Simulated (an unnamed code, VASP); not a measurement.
**One calculation of GaP, two programs**

POSCAR

```
GaP
1.0
   -0.0511634625      2.7287438107      2.7287438107
    2.7287438107     -0.0511634625      2.7287438107
    2.7287438107      2.7287438107     -0.0511634625
Ga P
1 1
Direct
   -0.0011616816     -0.0011616816     -0.0011616816
    0.2511616816      0.2511616816      0.2511616816
```

The input INCAR.step1:

```
SYSTEM = GaP
PREC     = Accurate       ! precision mode
ENCUT    = 520            ! plane-wave cutoff, eV
ISMEAR   = 0              ! smearing method
SIGMA    = 0.01           ! smearing width, eV
LREAL    = .False.        ! projectors in reciprocal space
LASPH    = .True.         ! aspherical terms in the spheres
NELM     = 80             ! most SCF steps
NBANDS   = 16             ! bands
GGA      = PE             ! functional
ALGO     = Normal         ! electronic algorithm
EDIFF    = 1E-4           ! SCF threshold, eV
LWAVE    = .True.         ! write WAVECAR
LCHARG   = .False.        ! write CHGCAR
```

File INCAR.step2:

```
SYSTEM = GaP
PREC     = Accurate       ! precision mode
ENCUT    = 520            ! plane-wave cutoff, eV
EDIFF    = 1E-7           ! SCF threshold, eV
ISMEAR   = 0              ! smearing method
SIGMA    = 0.01           ! smearing width, eV
LREAL    = .False.        ! projectors in reciprocal space
LASPH    = .True.         ! aspherical terms in the spheres
NELM     = 80             ! most SCF steps
ALGO     = Normal         ! electronic algorithm
ISIF     = 2              ! what is computed and relaxed
LWAVE    = .False.        ! write WAVECAR
LCHARG   = .True.         ! write CHGCAR
METAGGA  = R2SCAN         ! meta-GGA
LMIXTAU  = .True.       
LELF     = .True.         ! ELF
LVHAR    = .True.       
NBANDS   = 16             ! bands
ISTART   = 1
```

File KPOINTS:

```
regular mesh
0
Gamma
  8 8 8
  0 0 0
```

Input for the unnamed code:

```yaml
crystal:
  lattice:
    - [-0.0511634625, 2.7287438107, 2.7287438107]
    - [2.7287438107, -0.0511634625, 2.7287438107]
    - [2.7287438107, 2.7287438107, -0.0511634625]
  atoms:
    - { symbol: Ga, position: [-0.0011616816, -0.0011616816, -0.0011616816] }
    - { symbol: P, position: [0.2511616816, 0.2511616816, 0.2511616816] }
kpoints:
  mp_grid: { grid: [8, 8, 8] }
  band_path:
    path:
      - [0.0, 0.0, 0.0]
      - [-0.5, -0.5, 0.0]
      - [-0.375, -0.375, 0.25]
      - [-0.375, 0.0, 0.375]
      - [0.0, 0.0, 0.5]
      - [-0.5, -0.25, 0.25]
      - [0.5, 0.5, 0.5]
    npoints: 1
hamiltonian:
  xc: r2scan
scf:
  occupations: { method: fixed }
  n_extra_bands: 4
output:
  forces: true
  stress: true
  eigenvalues: true
```

Change from the starting cell: epitaxial_111 strain +2.0%.

Alike in both runs: task single point; functional r2SCAN; k mesh 8 × 8 × 8; no spin polarisation.

|  | VASP | unnamed code |
| --- | --- | --- |
| version | VASP 6.6.1 | unnamed code |
| potentials or method | VASP PAW PBE potentials, release 64 (Ga_d, P) | plane waves, PAW |
| plane-wave cutoff (eV) | 520 | 500 |
| occupations | gaussian, width 0.01 eV | fixed |
| valence electrons in the cell | 18 | 18 |

```tsv
	VASP	unnamed code	unnamed code less VASP
gap on the k mesh at the Fermi level (eV)	1.53	1.53	+0.005
pressure (GPa)	-2.6	-2.5	+0.03
traceless stress, the component that is largest in VASP (GPa)	1.29	1.29	-0.004
```

VASP's potentials were made for PBE, not for r2SCAN.

Run times:

- unnamed code: 3.3 s of wall time on 2 threads of an AMD EPYC 7R13 (Zen 3), started by `dft run input.yaml --threads 2 --pin off --max-ram 29491MiB --backend cpu --events-out ev --progress --plain --runs-dir out`.

Each run was timed once on a shared host, so it is rough. A run may also have computed things that aren't shown. The unnamed code was a development build.
